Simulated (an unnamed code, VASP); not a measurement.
**One calculation of Ca4AlTl, two programs**

```
Ca Al Tl
1.0
     0.00000    4.20072    4.20072
     4.20072    0.00000    4.20072
     4.20072    4.20072    0.00000
Ca Al Tl
4 1 1
Direct
  0.37500 0.87500 0.37500
  0.37500 0.37500 0.87500
  0.37500 0.37500 0.37500
  0.87500 0.37500 0.37500
  0.75000 0.75000 0.75000
  0.00000 0.00000 0.00000
```

Alike in both runs: task relaxation of cell and atoms; functional PBE; k mesh 4 × 4 × 4; occupations gaussian, width 0.1 eV; no spin polarisation.

|  | VASP | unnamed code |
| --- | --- | --- |
| version | VASP 6.6.1 | unnamed code |
| potentials or method | VASP PAW PBE potentials, release 64 (Ca_sv, Al, Tl_d) | scalar-relativistic, plane waves, PAW |
| plane-wave cutoff (eV) | 600 | 420 |
| valence electrons in the cell | 56 | 56 |

```csv
,VASP,unnamed code,unnamed code less VASP
"gap on the k mesh at the Fermi level, each at its own relaxed structure (eV)",none,none,-
relaxed volume (Å³/atom),35.80,35.34,-0.467
relaxed length of the cell vector where the two differ most in proportion (Å),6.722,6.693,-0.0294
```

A gap of «none» marks a metal or a gap that the smearing closes.

Neither program's run includes spin-orbit coupling. Noted on VASP's run: the volume moved by over 15 %.

How long it took:

- unnamed code: 22 s of wall time on 1 thread of an Intel Xeon Platinum 8259CL (Skylake/Cascade Lake), started by `dft run input.yaml --threads 1 --pin off --max-ram 2560MiB --backend cpu --events-out ev --progress --plain --runs-dir out`.

Each time is that of a single run on a host shared with other jobs, which can slow it. The unnamed code's time covers its whole relaxation, of 6 steps. The unnamed code was a development build. These times show the scale of the cost.
